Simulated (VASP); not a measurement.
LaMg: single point with PBEsol

LaMg, a slab with vacuum:

```
CELL_PARAMETERS angstrom
3.90560 0.00000 0.00000
0.00000 5.52335 0.00000
0.00000 0.00000 23.28503
ATOMIC_POSITIONS crystal
La 0.00000 0.50000 0.32598
La 0.00000 0.00000 0.44291
La 0.00000 0.50000 0.55709
La 0.00000 0.00000 0.67402
Mg 0.50000 0.00000 0.32412
Mg 0.50000 0.50000 0.44084
Mg 0.50000 0.00000 0.55916
Mg 0.50000 0.50000 0.67588
```

```
Program             : VASP 6.6.1
Task                : single point
Functional          : PBEsol
Potentials or basis : VASP PAW PBE potentials, release 64 (La, Mg)
Cutoff              : 520 eV
k mesh              : 9 × 6 × 1
Occupations         : gaussian, width 0.1 eV
Spin                : no spin polarisation
```

The largest force is 0.014 eV/Å and the band gap on the k mesh is zero (bands 26 and 27 overlap by 0.44 eV).

Forces on the atoms (eV/Å):
```
La   0.000  0.000 -0.002
La   0.000  0.000  0.001
La   0.000  0.000 -0.001
La   0.000  0.000  0.002
Mg   0.000  0.000  0.011
Mg   0.000  0.000 -0.014
Mg   0.000  0.000  0.014
Mg   0.000  0.000 -0.011
```

Levels at points of the mesh, in eV from the Fermi level:
```csv
k point,band 22,band 23,band 24,band 25,band 26,band 27,band 28,band 29,band 30,band 31
"(0.00, 0.00, 0.00)",-0.69,-0.57,-0.47,-0.45,-0.03,0.37,0.55,0.64,0.96,1.08
"(0.00, 0.50, 0.00)",-1.69,-0.90,-0.90,-0.01,-0.01,0.19,0.19,0.95,0.96,1.09
```

Run time: 35 min on 1 thread of AMD EPYC 9755 128-Core Processor, on a shared host, peak memory 0.68 GiB.

Caveat: the PAW data sets were made with another functional, which shifts forces and pressure a little; spin-orbit coupling is left out, which moves the levels of the heavy elements.
